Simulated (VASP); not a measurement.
# H3C8F in VASP: single point with PBE

Aim: the single point of H3C8F with PBE.

All numbers are computed with VASP 6.6.1; they aren't measurements. Logs are shortened: lines on timing, memory, paths and dates and some standing lists are left out, and cuts for length are marked.

## (1) The cell of the first run

The cell holds a slab with vacuum, 24 atoms: a = 5.049 Å, b = 5.049 Å, c = 15.776 Å, α = 90.00°, β = 90.00°, γ = 60.00°.

## (2) Single point, PBE

INCAR reads:

```
PREC = Accurate
ENCUT = 1010
EDIFF = 1E-6
ISMEAR = -1
SIGMA = 0.02
LREAL = Auto
LASPH = True
NELM = 120
ALGO = Normal
ISIF = 2
LWAVE = False
LCHARG = False
GGA = PE
NBANDS = 60
GGA_COMPAT = False
NELMDL = -8
```

KPOINTS reads:

```
regular mesh
0
Gamma
  2 2 1
```

POSCAR reads:

```
H3C8F
1.0
    5.0487420000      0.0000000000      0.0000000000
    2.5243710000      4.3723390000      0.0000000000
    0.0000000000      0.0000000000     15.7764260000
H C F
6 16 2
Direct
    0.1666667000      0.1666667000      0.0633857000
    0.6666667000      0.1666667000      0.0633857000
    0.1666667000      0.6666667000      0.0633857000
    0.6666667000      0.6666667000      0.0633857000
   -0.0009032829      0.5016477595      0.3653700412
    0.4992334217      0.5016291620      0.3653693054
    0.1666667000      0.1666667000      0.1331100000
    0.6666667000      0.1666667000      0.1331100000
    0.1666667000      0.6666667000      0.1331100000
    0.6666667000      0.6666667000      0.1331100000
   -0.1666667000      0.3333333000      0.1657717000
    0.3333333000      0.3333333000      0.1657717000
   -0.1666667000      0.8333333000      0.1657717000
    0.3333333000      0.8333333000      0.1657717000
   -0.1674380535      0.3348713049      0.2642275121
    0.3325649002      0.3348694882      0.2642463392
   -0.1661220021      0.8322517145      0.2639737773
    0.3338682752      0.8322481748      0.2639763965
   -0.0003259140      0.0006578382      0.2944945999
    0.4997003475      0.0006075200      0.2944916937
    0.0001215206      0.4997361733      0.2957676488
    0.5001414645      0.4997334365      0.2957671883
    0.0006564314      0.9987852123      0.3836725827
    0.5007446469      0.9985781019      0.3836656878
```

Potentials or basis: VASP PAW PBE potentials, release 64 (H_h, C_h, F_h).

Started as:

```console
> cat potpaw_PBE.64/H_h/POTCAR potpaw_PBE.64/C_h/POTCAR potpaw_PBE.64/F_h/POTCAR > POTCAR
> mpirun -np 1 vasp_std > vasp.out
```

OUTCAR:

```text
PREC = Accurate
   ENCUT = 1010
   EDIFF = 1E-6
   ISMEAR = -1
   LREAL = Auto
   LASPH = True
   NELM = 120
   ISIF = 2
   GGA = PE
   NELMDL = -8

 ion  position               nearest neighbor table
   1  0.167  0.167  0.063-   7 1.10
   2  0.667  0.167  0.063-   8 1.10
   3  0.167  0.667  0.063-   9 1.10
   4  0.667  0.667  0.063-  10 1.10
   5  0.999  0.502  0.365-  21 1.10
   6  0.499  0.502  0.365-  22 1.10
   7  0.167  0.167  0.133-   1 1.10
   8  0.667  0.167  0.133-   2 1.10
   9  0.167  0.667  0.133-   3 1.10
  10  0.667  0.667  0.133-   4 1.10
  11  0.833  0.333  0.166-
  12  0.333  0.333  0.166-
  13  0.833  0.833  0.166-
  14  0.333  0.833  0.166-
  15  0.833  0.335  0.264-
  16  0.333  0.335  0.264-
  17  0.834  0.832  0.264-
  18  0.334  0.832  0.264-
  19  1.000  0.001  0.294-  23 1.41
  20  0.500  0.001  0.294-  24 1.41
  21  0.000  0.500  0.296-   5 1.10
  22  0.500  0.500  0.296-   6 1.10
  23  0.001  0.999  0.384-  19 1.41
  24  0.501  0.999  0.384-  20 1.41

  LATTYP: Found a hexagonal cell.
 ALAT       =     5.0487421480
 C/A-ratio  =     3.1248230822

  Lattice vectors:

 A1 = (  -2.5243710000,  -4.3723390000,   0.0000000000)
 A2 = (   5.0487420000,   0.0000000000,   0.0000000000)
 A3 = (   0.0000000000,   0.0000000000,  15.7764260000)

Analysis of symmetry for initial positions (statically):
=====================================================================
 Subroutine PRICEL returns:
 Original cell was already a primitive cell.

 Routine SETGRP: Setting up the symmetry group for a
 hexagonal supercell.

 Subroutine GETGRP returns: Found  1 space group operations
 (whereof  1 operations were pure point group operations)
 out of a pool of 24 trial point group operations.

The static configuration has the point symmetry C_1 .

Analysis of symmetry for dynamics (positions and initial velocities):
=====================================================================
 Subroutine PRICEL returns:
 Original cell was already a primitive cell.

 Routine SETGRP: Setting up the symmetry group for a
 hexagonal supercell.

 Subroutine GETGRP returns: Found  1 space group operations
 (whereof  1 operations were pure point group operations)
 out of a pool of 24 trial point group operations.

The dynamic configuration has the point symmetry C_1 .

 Subroutine INISYM returns: Found  1 space group operations
 (whereof  1 operations are pure point group operations),
 and found     1 'primitive' translations

----------------------------------------------------------------------------------------

                                     Primitive cell

  volume of cell :     348.2616

  direct lattice vectors                    reciprocal lattice vectors
     5.048742000  0.000000000  0.000000000     0.198069143 -0.114355268  0.000000000
     2.524371000  4.372339000  0.000000000     0.000000000  0.228710537  0.000000000
     0.000000000  0.000000000 15.776426000     0.000000000  0.000000000  0.063385712

  length of vectors
     5.048742000  5.048742148 15.776426000     0.228710544  0.228710537  0.063385712

  position of ions in fractional coordinates (direct lattice)
     0.166666700  0.166666700  0.063385700
     0.666666700  0.166666700  0.063385700
     0.166666700  0.666666700  0.063385700
     0.666666700  0.666666700  0.063385700
     0.999096717  0.501647760  0.365370041
     0.499233422  0.501629162  0.365369305
[... 16 lines left out ...]
     0.000656431  0.998785212  0.383672583
     0.500744647  0.998578102  0.383665688

  ion indices of the primitive-cell ions
   primitive index   ion index
                 1           1
                 2           2
                 3           3
                 4           4
                 5           5
                 6           6
[... 16 lines left out ...]
                23          23
                24          24

----------------------------------------------------------------------------------------

 KPOINTS: regular mesh

Automatic generation of k-mesh.
 Grid dimensions read from file:
 generate k-points for:    2    2    1

 Generating k-lattice:

  Cartesian coordinates                     Fractional coordinates (reciprocal lattice)
     0.099034571 -0.057177634  0.000000000     0.500000000  0.000000000  0.000000000
     0.000000000  0.114355268  0.000000000     0.000000000  0.500000000  0.000000000
     0.000000000  0.000000000  0.063385712     0.000000000  0.000000000  1.000000000

  Length of vectors
     0.114355272  0.114355268  0.063385712

  Shift w.r.t. Gamma in fractional coordinates (k-lattice)
     0.000000000  0.000000000  0.000000000

 Subroutine IBZKPT returns following result:
 ===========================================

 Found      4 irreducible k-points:

 Following reciprocal coordinates:
            Coordinates               Weight
  0.000000  0.000000  0.000000      1.000000
  0.500000  0.000000  0.000000      1.000000
  0.500000  0.500000  0.000000      1.000000
  0.000000  0.500000  0.000000      1.000000
   k-points           NKPTS =      4   k-points in BZ     NKDIM =      4   number of bands    NBANDS=     60
   number of dos      NEDOS =    301   number of ions     NIONS =     24
   total plane-waves  NPLWV = 489888
   dimension x,y,z NGX =    54 NGY =   54 NGZ =  168
   dimension x,y,z NGXF=   108 NGYF=  108 NGZF=  336
   ions per type =               6  16   2
   NGX,Y,Z   is equivalent  to a cutoff of  17.78, 17.78, 17.70 a.u.
   NGXF,Y,Z  is equivalent  to a cutoff of  35.56, 35.56, 35.41 a.u.
 SYSTEM =  unknown system
   PREC   = accura    normal or accurate (medium, high low for compatibility)
   ISTART =      0    job   : 0-new  1-cont  2-samecut
   ICHARG =      2    charge: 1-file 2-atom 10-const
   ISPIN  =      1    spin polarized calculation?
   LNONCOLLINEAR =      F non collinear calculations
   LSORBIT =      F    spin-orbit coupling
   LASPH  =      T    aspherical Exc in radial PAW
   ENCUT  = 1010.0 eV  74.23 Ry    8.62 a.u.  13.08 13.08 40.88*2*pi/ulx,y,z
   NELM   =    120;   NELMIN=  2; NELMDL= -8     # of ELM steps
   EDIFF  = 0.1E-05   stopping-criterion for ELM
   LREAL  =      T    real-space projection
   EDIFFG = 0.1E-04   stopping-criterion for IOM
   NSW    =      0    number of steps for IOM
   IBRION =     -1    ionic relax: 0-MD 1-quasi-New 2-CG
   NFREE  =      0    steps in history (QN), initial steepest desc. (CG)
   ISIF   =      2    stress and relaxation
   ISYM   =      2    0-nonsym 1-usesym 2-fastsym
   POTIM  = 0.5000    time-step for ionic-motion
   TEBEG  =    0.0;   TEEND  =   0.0 temperature during run
   PSTRESS=    0.0 pullay stress
   NELECT =      84.0000    total number of electrons
   NUPDOWN=      -1.0000    fix difference up-down
   EMIN   =  10.00;   EMAX   =-10.00  energy-range for DOS
   EFERMI =   0.00;   METHOD = LEGACY
   ISMEAR =    -1;   SIGMA  =   0.02  broadening in eV -4-tet -1-fermi 0-gaus
   EFERMI_NEDOS =   21; number of points for ismear=-14 and -15
   IALGO  =     38    algorithm
   IMIX   =      4    mixing-type and parameters
     AMIX     =   0.40;   BMIX     =  1.00
     AMIX_MAG =   1.60;   BMIX_MAG =  1.00
  volume/ion in A,a.u.               =      14.51        97.92
  Fermi-wavevector in a.u.,A,eV,Ry     =   1.019059  1.925743 14.129399  1.038482
  Thomas-Fermi vector in A             =   2.152552
   LORBIT       =      0    0 simple, 1 ext, 2 COOP (PROOUT), +10 PAW based schemes
   GGA     = PE    functional components
   LHFCALC =     F    Hartree Fock is set to
   AEXX    =    0.0000 exact exchange contribution
   IVDW    =     0    specifies the selected vdW correction
   LEPSILON=     F    determine dielectric tensor
   LRPA    =     F    only Hartree local field effects (RPA)
 non-spin polarized calculation
  energy-cutoff  :     1010.00
  volume of cell :      348.26
 maximum number of plane-waves:     25419
 NGX is ok and might be reduce to    54

 number of electron      83.9999997 magnetization

 Free energy of the ion-electron system (eV)
  ---------------------------------------------------
  ext. energy  EPLUGINS =         0.00000000
  ---------------------------------------------------
  free energy    TOTEN  =      -175.31883863 eV

  energy without entropy =     -175.31883863  energy(sigma->0) =     -175.31883863

 E-fermi :   0.0870     XC(G=0):  -5.4375

 val. band max:       -0.3872921162   @ k =   0.0000   0.0000   0.0000
 cond. band min:       2.9772270373   @ k =   0.0000   0.0000   0.0000
 fundamental gap:      3.3645191535
 Fermi energy:         0.0870023297

 k-point     1 :       0.0000    0.0000    0.0000
  band No.  band energies     occupation
      1     -25.4180      2.00000
      2     -24.8492      2.00000
      3     -20.0465      2.00000
      4     -17.2147      2.00000
      5     -15.0389      2.00000
      6     -14.9700      2.00000
[... 46 lines left out ...]
     53       6.9365      0.00000
     54       7.0073      0.00000

 k-point     2 :       0.5000    0.0000    0.0000
  band No.  band energies     occupation
      1     -25.1390      2.00000
      2     -25.1387      2.00000
      3     -18.5903      2.00000
      4     -18.5898      2.00000
      5     -15.9060      2.00000
      6     -15.9057      2.00000
[... 46 lines left out ...]
     53       7.7648      0.00000
     54       7.7651      0.00000

 k-point     3 :       0.5000    0.5000    0.0000
  band No.  band energies     occupation
      1     -25.1390      2.00000
      2     -25.1387      2.00000
      3     -18.5903      2.00000
      4     -18.5899      2.00000
      5     -15.9059      2.00000
      6     -15.9057      2.00000
[... 46 lines left out ...]
     53       7.7648      0.00000
     54       7.7651      0.00000

 k-point     4 :       0.0000    0.5000    0.0000
  band No.  band energies     occupation
      1     -25.3959      2.00000
      2     -24.8553      2.00000
      3     -18.6524      2.00000
      4     -18.5566      2.00000
      5     -16.0608      2.00000
      6     -15.8577      2.00000
[... 46 lines left out ...]
     53       7.4432      0.00000
     54       7.8829      0.00000
 [bands above 54 left out]

------------------------ aborting loop because EDIFF is reached ----------------------------------------

  FORCE on cell =-STRESS in cart. coord.  units (eV):
  Direction    XX          YY          ZZ          XY          YZ          ZX
  --------------------------------------------------------------------------------------
  -------------------------------------------------------------------------------------
  Total        3.9973264      2.0369842     -1.3178601     -0.0004080     -0.0108137     -0.0025893
  in kB       18.3896966      9.3711442     -6.0628142     -0.0018768     -0.0497486     -0.0119121
  external PRESSURE =       7.2326756 kB  Pullay stress =       0.0000000 kB

 VOLUME and BASIS-vectors are now :
 -----------------------------------------------------------------------------
  energy-cutoff  :     1010.00
  volume of cell :      348.26
      direct lattice vectors                 reciprocal lattice vectors
     5.048742000  0.000000000  0.000000000     0.198069143 -0.114355268  0.000000000
     2.524371000  4.372339000  0.000000000     0.000000000  0.228710537  0.000000000
     0.000000000  0.000000000 15.776426000     0.000000000  0.000000000  0.063385712

 POSITION                                       TOTAL-FORCE (eV/Angst)
 -----------------------------------------------------------------------------------
      1.26219      0.72872      1.00000         0.000015     -0.007439     -0.158711
      3.78656      0.72872      1.00000        -0.000031     -0.007431     -0.158711
      2.52437      2.91489      1.00000         0.000007      0.007184     -0.145171
      5.04874      2.91489      1.00000         0.000023      0.007298     -0.145068
      6.31053      2.19337      5.76423         0.001120     -0.028691      0.000413
      3.78680      2.19329      5.76422        -0.000308     -0.028476      0.000610
[... 16 lines left out ...]
      2.52462      4.36703      6.05298        -0.001543      0.019988      0.057358
      5.04891      4.36612      6.05287        -0.000434      0.022675      0.060538
 -----------------------------------------------------------------------------------
    total drift:                               -0.000124      0.001969      0.016806

  FREE ENERGIE OF THE ION-ELECTRON SYSTEM (eV)
  ---------------------------------------------------
  free  energy   TOTEN  =      -175.3188386260 eV

  energy  without entropy=     -175.3188386260  energy(sigma->0) =     -175.31883863
```

It took 11 min on 1 thread of AMD EPYC 7R13 (Zen 3), shared host; peak memory 0.9 GiB.

What came out:

| Quantity | Value |
| --- | --- |
| Free energy | -175.3188 eV |
| Largest force | 1.135 eV/Å |
| Band gap on the k mesh | 3.36 eV |

Forces on the atoms (eV/Å):
```
H    0.000 -0.007 -0.159
H    0.000 -0.007 -0.159
H    0.000  0.007 -0.145
H    0.000  0.007 -0.145
H    0.001 -0.029  0.000
H    0.000 -0.028  0.001
C    0.000  0.038  1.091
C    0.000  0.038  1.090
C    0.000 -0.035  1.134
C    0.000 -0.035  1.134
C    0.000 -0.076 -0.892
C    0.000 -0.076 -0.888
C    0.001  0.075 -1.032
C   -0.001  0.075 -1.031
C    0.001 -0.003 -0.038
C    0.000 -0.005 -0.043
C    0.000 -0.006  0.029
C    0.001 -0.005  0.027
C    0.000  0.024 -0.039
C    0.000  0.029 -0.038
C    0.001 -0.011 -0.009
C   -0.002 -0.011 -0.008
F   -0.002  0.020  0.057
F    0.000  0.023  0.061
```

Caveat: the k points lie up to 0.72 Å⁻¹ apart; there is no dipole correction, which matters where the two faces differ.
